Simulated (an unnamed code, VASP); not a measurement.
# One calculation of I, two programs

```
CELL_PARAMETERS angstrom
2.53835 -3.70662 0.00000
2.53835 3.70662 0.00000
-1.62087 0.00000 2.38110
ATOMIC_POSITIONS crystal
I 0.50000 0.50000 0.50000
```

Alike in both runs: task relaxation of cell and atoms; functional RPBE; k mesh 7 × 7 × 11; occupations fermi-dirac, width 0.05 eV; no spin polarisation.

|  | VASP | unnamed code |
| --- | --- | --- |
| version | VASP 6.6.1 | unnamed code |
| potentials or method | VASP PAW PBE potentials, release 64 (I), cutoff 600 eV | all-electron LAPW, scalar-relativistic |

The unnamed code gave:

| Item | Value |
| --- | --- |
| gap on the k mesh at the Fermi level, each at its own relaxed structure (eV) | none |
| relaxed volume (Å³/atom) | 79.29 |
| relaxed length of the cell vector where the two differ most in proportion (Å) | 5.882 |

Problem. Estimate VASP's values.

Solution. gap on the k mesh at the Fermi level, each at its own relaxed structure (eV): none; relaxed volume (Å³/atom): 77.95; relaxed length of the cell vector where the two differ most in proportion (Å): 5.835.

VASP's potentials were made for PBE, not for RPBE. A gap of «none» marks a metal or a gap that the smearing closes. The unnamed code ran all-electron here, and VASP with PAW potentials.

Neither program's run includes spin-orbit coupling. Noted on VASP's run: the volume moved by over 15 %. Noted on the unnamed code's run: the volume moved by over 15 %.

How long it took:

- unnamed code: 166 s of wall time on 1 thread of an Arm Neoverse V2, started by `dft run input.yaml --threads 1 --pin off --max-ram 3072MiB --backend cpu --events-out ev --progress --plain --runs-dir out`.

Each run was timed once on a shared host, so it is rough. The unnamed code's time covers its whole relaxation, of 11 steps. The unnamed code was a development build.
